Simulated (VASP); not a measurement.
# BaTiO3 (Pm-3m) in VASP: notebook

The runs below take BaTiO3 through single point, relaxation of cell and atoms, with LDA.

Program: VASP 6.6.1. These are calculated values, not measurements. Logs are shortened: lines on timing, memory, paths and dates and some standing lists are left out, and cuts for length are marked.

### Step 1. The cell of the first run

Symmetry: Pm-3m, No. 221, cubic system. The conventional cell has a = 3.935 Å, b = 3.935 Å, c = 3.935 Å, α = 90.00°, β = 90.00°, γ = 90.00°. Ba (site symmetry m-3m) has 12 O at 2.78 Å and 8 Ti at 3.41 Å within 3.7 Å. Within 2.6 Å of Ti (site symmetry m-3m) lie 6 O at 1.97 Å. Within 2.6 Å of O (site symmetry 4/mmm) lie 2 Ti at 1.97 Å.

### Step 2. Single point, LDA

File INCAR:

```
SYSTEM = BaTiO3
ALGO     = Normal         ! electronic algorithm
EDIFF    = 1E-6           ! SCF threshold, eV
ENCUT    = 600            ! plane-wave cutoff, eV
GGA_COMPAT= .FALSE.      
ISIF     = 2              ! what is computed and relaxed
ISMEAR   = 0              ! smearing method
LASPH    = .TRUE.         ! aspherical terms in the spheres
LCHARG   = .FALSE.        ! write CHGCAR
LREAL    = .FALSE.        ! projectors in reciprocal space
LWAVE    = .FALSE.        ! write WAVECAR
NBANDS   = 28             ! bands
NELM     = 120            ! most SCF steps
PREC     = Accurate       ! precision mode
SIGMA    = 0.02           ! smearing width, eV
```

File KPOINTS:

```
k-points
0
G
  8 8 8
  0 0 0
```

File POSCAR:

```
BaTiO3
1.0
    3.9345508875      0.0000000000      0.0000000000
    0.0000000000      3.9345508875      0.0000000000
    0.0000000000      0.0000000000      3.9345508875
Ba Ti O
1 1 3
Direct
    0.5000000000      0.5000000000      0.5000000000
    0.0000000000      0.0000000000      0.0000000000
    0.5000000000      0.0000000000      0.0000000000
    0.0000000000      0.5000000000      0.0000000000
    0.0000000000      0.0000000000      0.5000000000
```

Potentials or basis: VASP PAW LDA potentials, release 64 (Ba_sv, Ti_sv, O).

Run with:

```bash
> cat potpaw_LDA.64/Ba_sv/POTCAR potpaw_LDA.64/Ti_sv/POTCAR potpaw_LDA.64/O/POTCAR > POTCAR
> mpirun -np 1 vasp_std > vasp.out
```

OUTCAR:

```text
SYSTEM = BaTiO3
   EDIFF = 1E-6
   ENCUT = 600
   ISIF = 2
   ISMEAR = 0
   LASPH = .TRUE.
   LREAL = .FALSE.
   NELM = 120
   PREC = Accurate

 ion  position               nearest neighbor table
   1  0.500  0.500  0.500-   3 2.78   4 2.78   5 2.78   3 2.78   4 2.78   3 2.78   5 2.78   3 2.78
                             4 2.78   5 2.78   4 2.78   5 2.78   2 3.41   2 3.41   2 3.41   2 3.41
   2  0.000  0.000  0.000-   3 1.97   4 1.97   5 1.97   5 1.97   4 1.97   3 1.97   1 3.41   1 3.41
                             1 3.41   1 3.41   1 3.41   1 3.41   1 3.41   1 3.41
   3  0.500  0.000  0.000-   2 1.97   2 1.97   1 2.78   1 2.78   1 2.78   1 2.78
   4  0.000  0.500  0.000-   2 1.97   2 1.97   1 2.78   1 2.78   1 2.78   1 2.78
   5  0.000  0.000  0.500-   2 1.97   2 1.97   1 2.78   1 2.78   1 2.78   1 2.78

  LATTYP: Found a simple cubic cell.
 ALAT       =     3.9345508875

  Lattice vectors:

 A1 = (   3.9345508875,   0.0000000000,   0.0000000000)
 A2 = (   0.0000000000,   3.9345508875,   0.0000000000)
 A3 = (   0.0000000000,   0.0000000000,   3.9345508875)

Analysis of symmetry for initial positions (statically):
=====================================================================
 Subroutine PRICEL returns:
 Original cell was already a primitive cell.

 Routine SETGRP: Setting up the symmetry group for a
 simple cubic supercell.

 Subroutine GETGRP returns: Found 48 space group operations
 (whereof 48 operations were pure point group operations)
 out of a pool of 48 trial point group operations.

The static configuration has the point symmetry O_h .

Analysis of symmetry for dynamics (positions and initial velocities):
=====================================================================
 Subroutine PRICEL returns:
 Original cell was already a primitive cell.

 Routine SETGRP: Setting up the symmetry group for a
 simple cubic supercell.

 Subroutine GETGRP returns: Found 48 space group operations
 (whereof 48 operations were pure point group operations)
 out of a pool of 48 trial point group operations.

The dynamic configuration has the point symmetry O_h .

 Subroutine INISYM returns: Found 48 space group operations
 (whereof 48 operations are pure point group operations),
 and found     1 'primitive' translations

----------------------------------------------------------------------------------------

                                     Primitive cell

  volume of cell :      60.9096

  direct lattice vectors                    reciprocal lattice vectors
     3.934550887  0.000000000  0.000000000     0.254158614  0.000000000  0.000000000
     0.000000000  3.934550887  0.000000000     0.000000000  0.254158614  0.000000000
     0.000000000  0.000000000  3.934550887     0.000000000  0.000000000  0.254158614

  length of vectors
     3.934550887  3.934550887  3.934550887     0.254158614  0.254158614  0.254158614

  position of ions in fractional coordinates (direct lattice)
     0.500000000  0.500000000  0.500000000
     0.000000000  0.000000000  0.000000000
     0.500000000  0.000000000  0.000000000
     0.000000000  0.500000000  0.000000000
     0.000000000  0.000000000  0.500000000

  ion indices of the primitive-cell ions
   primitive index   ion index
                 1           1
                 2           2
                 3           3
                 4           4
                 5           5

----------------------------------------------------------------------------------------

 KPOINTS: k-points

Automatic generation of k-mesh.
 Grid dimensions read from file:
 generate k-points for:    8    8    8

 Generating k-lattice:

  Cartesian coordinates                     Fractional coordinates (reciprocal lattice)
     0.031769827  0.000000000  0.000000000     0.125000000  0.000000000  0.000000000
     0.000000000  0.031769827  0.000000000     0.000000000  0.125000000  0.000000000
     0.000000000  0.000000000  0.031769827     0.000000000  0.000000000  0.125000000

  Length of vectors
     0.031769827  0.031769827  0.031769827

  Shift w.r.t. Gamma in fractional coordinates (k-lattice)
     0.000000000  0.000000000  0.000000000

 Subroutine IBZKPT returns following result:
 ===========================================

 Found     35 irreducible k-points:

 Following reciprocal coordinates:
            Coordinates               Weight
  0.000000  0.000000  0.000000      1.000000
  0.125000  0.000000  0.000000      6.000000
  0.250000  0.000000  0.000000      6.000000
  0.375000  0.000000  0.000000      6.000000
  0.500000  0.000000  0.000000      3.000000
  0.125000  0.125000  0.000000     12.000000
[... 16 lines left out ...]
  0.375000  0.375000  0.125000     24.000000
  0.500000  0.375000  0.125000     24.000000
 [... further k-points ...]
   k-points           NKPTS =     35   k-points in BZ     NKDIM =     35   number of bands    NBANDS=     28
   number of dos      NEDOS =    301   number of ions     NIONS =      5
   total plane-waves  NPLWV =  32768
   dimension x,y,z NGX =    32 NGY =   32 NGZ =   32
   dimension x,y,z NGXF=    64 NGYF=   64 NGZF=   64
   ions per type =               1   1   3
   NGX,Y,Z   is equivalent  to a cutoff of  13.52, 13.52, 13.52 a.u.
   NGXF,Y,Z  is equivalent  to a cutoff of  27.04, 27.04, 27.04 a.u.
 SYSTEM =  BaTiO3
   PREC   = accura    normal or accurate (medium, high low for compatibility)
   ISTART =      0    job   : 0-new  1-cont  2-samecut
   ICHARG =      2    charge: 1-file 2-atom 10-const
   ISPIN  =      1    spin polarized calculation?
   LNONCOLLINEAR =      F non collinear calculations
   LSORBIT =      F    spin-orbit coupling
   LASPH  =      T    aspherical Exc in radial PAW
   ENCUT  =  600.0 eV  44.10 Ry    6.64 a.u.   7.86  7.86  7.86*2*pi/ulx,y,z
   NELM   =    120;   NELMIN=  2; NELMDL= -5     # of ELM steps
   EDIFF  = 0.1E-05   stopping-criterion for ELM
   LREAL  =      F    real-space projection
   EDIFFG = 0.1E-04   stopping-criterion for IOM
   NSW    =      0    number of steps for IOM
   IBRION =     -1    ionic relax: 0-MD 1-quasi-New 2-CG
   NFREE  =      0    steps in history (QN), initial steepest desc. (CG)
   ISIF   =      2    stress and relaxation
   ISYM   =      2    0-nonsym 1-usesym 2-fastsym
   POTIM  = 0.5000    time-step for ionic-motion
   TEBEG  =    0.0;   TEEND  =   0.0 temperature during run
   PSTRESS=    0.0 pullay stress
   NELECT =      40.0000    total number of electrons
   NUPDOWN=      -1.0000    fix difference up-down
   EMIN   =  10.00;   EMAX   =-10.00  energy-range for DOS
   EFERMI =   0.00;   METHOD = LEGACY
   ISMEAR =     0;   SIGMA  =   0.02  broadening in eV -4-tet -1-fermi 0-gaus
   EFERMI_NEDOS =   21; number of points for ismear=-14 and -15
   IALGO  =     38    algorithm
   IMIX   =      4    mixing-type and parameters
     AMIX     =   0.40;   BMIX     =  1.00
     AMIX_MAG =   1.60;   BMIX_MAG =  1.00
  volume/ion in A,a.u.               =      12.18        82.21
  Fermi-wavevector in a.u.,A,eV,Ry     =   1.422983  2.689048 27.550167  2.024880
  Thomas-Fermi vector in A             =   2.543629
   LORBIT       =      0    0 simple, 1 ext, 2 COOP (PROOUT), +10 PAW based schemes
   GGA     = CA    functional components
   LHFCALC =     F    Hartree Fock is set to
   AEXX    =    0.0000 exact exchange contribution
   IVDW    =     0    specifies the selected vdW correction
   LEPSILON=     F    determine dielectric tensor
   LRPA    =     F    only Hartree local field effects (RPA)
 non-spin polarized calculation
 Gauss-broadening in eV      SIGMA  =   0.02
  energy-cutoff  :      600.00
  volume of cell :       60.91
 maximum number of plane-waves:      2048
 NGX is ok and might be reduce to    32

 number of electron      39.9999974 magnetization

 Free energy of the ion-electron system (eV)
  ---------------------------------------------------
  ext. energy  EPLUGINS =         0.00000000
  ---------------------------------------------------
  free energy    TOTEN  =       -44.15636399 eV

  energy without entropy =      -44.15636399  energy(sigma->0) =      -44.15636399

 E-fermi :   4.0182     XC(G=0): -12.0020

 val. band max:        3.9347327395   @ k =   0.5000   0.5000   0.5000
 cond. band min:       5.6863058527   @ k =   0.0000   0.0000   0.0000
 fundamental gap:      1.7515731131
 Fermi energy:         4.0181885925

 k-point     1 :       0.0000    0.0000    0.0000
  band No.  band energies     occupation
      1     -51.7347      2.00000
      2     -28.3814      2.00000
      3     -28.3814      2.00000
      4     -28.3814      2.00000
      5     -20.6205      2.00000
      6     -12.7579      2.00000
[... 20 lines left out ...]
     27       8.8920      0.00000
     28      11.7231      0.00000

 k-point     2 :       0.1250    0.0000    0.0000
  band No.  band energies     occupation
      1     -51.7345      2.00000
      2     -28.3917      2.00000
      3     -28.3809      2.00000
      4     -28.3809      2.00000
      5     -20.5973      2.00000
      6     -12.7790      2.00000
[... 20 lines left out ...]
     27       9.2301      0.00000
     28      12.1100      0.00000

 k-point     3 :       0.2500    0.0000    0.0000
  band No.  band energies     occupation
      1     -51.7340      2.00000
      2     -28.4166      2.00000
      3     -28.3799      2.00000
      4     -28.3799      2.00000
      5     -20.5401      2.00000
      6     -12.8934      2.00000
[... 20 lines left out ...]
     27      10.1198      0.00000
     28      12.5143      0.00000

 k-point     4 :       0.3750    0.0000    0.0000
  band No.  band energies     occupation
      1     -51.7335      2.00000
      2     -28.4412      2.00000
      3     -28.3789      2.00000
      4     -28.3789      2.00000
      5     -20.4814      2.00000
      6     -13.0528      2.00000
[... 578 lines left out ...]
     27      12.5252      0.00000
     28      12.7498      0.00000

 k-point    23 :       0.3750    0.3750    0.1250
  band No.  band energies     occupation
      1     -51.7320      2.00000
      2     -28.4368      2.00000
      3     -28.4362      2.00000
      4     -28.3864      2.00000
      5     -20.3755      2.00000
      6     -12.5323      2.00000
[... 20 lines left out ...]
     27      12.4680      0.00000
     28      13.1161      0.00000

 k-point    24 :       0.5000    0.3750    0.1250
  band No.  band energies     occupation
      1     -51.7318      2.00000
      2     -28.4463      2.00000
      3     -28.4358      2.00000
      4     -28.3860      2.00000
      5     -20.3595      2.00000
      6     -12.4712      2.00000
[... 20 lines left out ...]
     27      12.3316      0.00000
     28      13.2584      0.00000

 [... further k-points ...]

------------------------ aborting loop because EDIFF is reached ----------------------------------------

  FORCE on cell =-STRESS in cart. coord.  units (eV):
  Direction    XX          YY          ZZ          XY          YZ          ZX
  --------------------------------------------------------------------------------------
  -------------------------------------------------------------------------------------
  Total        0.8918404      0.8918404      0.8918404     -0.0000000      0.0000000     -0.0000000
  in kB       23.4591464     23.4591464     23.4591464     -0.0000000      0.0000000     -0.0000000
  external PRESSURE =      23.4591464 kB  Pullay stress =       0.0000000 kB

 VOLUME and BASIS-vectors are now :
 -----------------------------------------------------------------------------
  energy-cutoff  :      600.00
  volume of cell :       60.91
      direct lattice vectors                 reciprocal lattice vectors
     3.934550887  0.000000000  0.000000000     0.254158614  0.000000000  0.000000000
     0.000000000  3.934550887  0.000000000     0.000000000  0.254158614  0.000000000
     0.000000000  0.000000000  3.934550887     0.000000000  0.000000000  0.254158614

 POSITION                                       TOTAL-FORCE (eV/Angst)
 -----------------------------------------------------------------------------------
      1.96728      1.96728      1.96728         0.000000      0.000000      0.000000
      0.00000      0.00000      0.00000         0.000000      0.000000      0.000000
      1.96728      0.00000      0.00000         0.000000      0.000000      0.000000
      0.00000      1.96728      0.00000         0.000000      0.000000      0.000000
      0.00000      0.00000      1.96728         0.000000      0.000000      0.000000
 -----------------------------------------------------------------------------------
    total drift:                                0.000000      0.000000     -0.000000

  FREE ENERGIE OF THE ION-ELECTRON SYSTEM (eV)
  ---------------------------------------------------
  free  energy   TOTEN  =       -44.1563639890 eV

  energy  without entropy=      -44.1563639890  energy(sigma->0) =      -44.15636399
```

Run time: 40 s. Hardware: 1 thread of Intel Xeon 8481C, shared host; peak memory 0.2 GiB.

What came out:

| Property | Result |
| --- | --- |
| Free energy | -44.1564 eV |
| Pressure | 2.3 GPa |
| Band gap on the k mesh | 1.75 eV (least direct gap 1.84 eV) |

Caveat: spin-orbit coupling is left out, which moves the levels of the heavy elements. A k mesh can miss the band edges.

### Step 3. Relaxation of cell and atoms, LDA

This run uses another cell than the first one, of 12.99 Å³/atom.

File INCAR:

```
SYSTEM = BaTiO3
PREC = Accurate ; ENCUT = 600
EDIFF = 1E-7 ; ISMEAR = 0
SIGMA = 0.02 ; LREAL = .FALSE.
LASPH = .TRUE. ; NELM = 120
ALGO = Normal ; ISIF = 3
LWAVE = .FALSE. ; LCHARG = .FALSE.
GGA = CA ; IBRION = 2
NSW = 70 ; EDIFFG = -0.005
GGA_COMPAT = .FALSE. ; NELMIN = 4
```

File KPOINTS:

```
Automatic mesh
0
G
  8 8 8
  0 0 0
```

POSCAR: that of step 2 with these lines changed.

```diff
@@ -2,5 +2,5 @@
 1.0
-    3.9345508875      0.0000000000      0.0000000000
-    0.0000000000      3.9345508875      0.0000000000
-    0.0000000000      0.0000000000      3.9345508875
+    4.0192481773      0.0000000000      0.0000000000
+    0.0000000000      4.0192481773      0.0000000000
+    0.0000000000      0.0000000000      4.0192481773
 Ba Ti O
```

Potentials or basis: VASP PAW LDA potentials, release 64 (Ba_sv, Ti_sv, O).

Run with:

```bash
> cat potpaw_LDA.64/Ba_sv/POTCAR potpaw_LDA.64/Ti_sv/POTCAR potpaw_LDA.64/O/POTCAR > POTCAR
> mpirun -np 1 vasp_std > vasp.out
```

Wall time 3.2 min (1 thread of Intel Xeon 8481C, shared host); peak memory 0.22 GiB.

The run converged. Its results:

- Free energy: -44.1707 eV
- Relaxed volume: 12.32 Å³/atom
- Relaxed cell: a = 3.950 Å, b = 3.950 Å, c = 3.950 Å, α = 90.00°, β = 90.00°, γ = 90.00°
- Space group after relaxing (to 0.1 Å): Pm-3m (No. 221)
- Energy gained by relaxing: 19.6 meV/atom
- Ionic steps: 6
- Pressure after relaxing: 0.0 GPa
- Band gap on the k mesh: 1.73 eV (least direct gap 1.83 eV)

Step by step:
```
step  energy change (eV)  largest force (eV/Å)  pressure (GPa)  volume (Å³)
   1              0.0000                0.0000           -9.01        64.93
   2              0.0210                0.0000           12.12        58.31
   3             -0.0978                0.0000           -0.11        61.65
   4             -0.0978                0.0000            0.09        61.58
   5             -0.0978                0.0000           -0.08        61.64
   6             -0.0978                0.0000            0.00        61.61
```

Final structure:
```yaml
crystal:
  lattice:
    - [3.94967, 0.00000, 0.00000]
    - [0.00000, 3.94967, 0.00000]
    - [0.00000, 0.00000, 3.94967]
  atoms:
    - { symbol: Ba, position: [0.50000, 0.50000, 0.50000] }
    - { symbol: Ti, position: [0.00000, 0.00000, 0.00000] }
    - { symbol: O, position: [0.50000, 0.00000, 0.00000] }
    - { symbol: O, position: [0.00000, 0.50000, 0.00000] }
    - { symbol: O, position: [0.00000, 0.00000, 0.50000] }
```

Levels at points of the mesh, in eV from the valence-band top:
```csv
k point,band 17,band 18,band 19,band 20,band 21,band 22,band 23,band 24
"(0.00, 0.00, 0.00)",-1.18,-0.10,-0.10,-0.10,1.73,1.73,1.73,4.22
"(0.50, 0.00, 0.00)",-1.91,-1.91,-0.72,-0.72,1.91,3.66,3.66,4.23
"(0.50, 0.50, 0.00)",-1.71,-0.84,-0.84,-0.10,3.67,3.67,4.09,5.14
"(0.50, 0.50, 0.50)",-2.39,0.00,0.00,0.00,4.39,4.39,4.39,6.84
```

Caveat: spin-orbit coupling is left out, which moves the levels of the heavy elements. LDA usually gives volumes a few per cent too small.
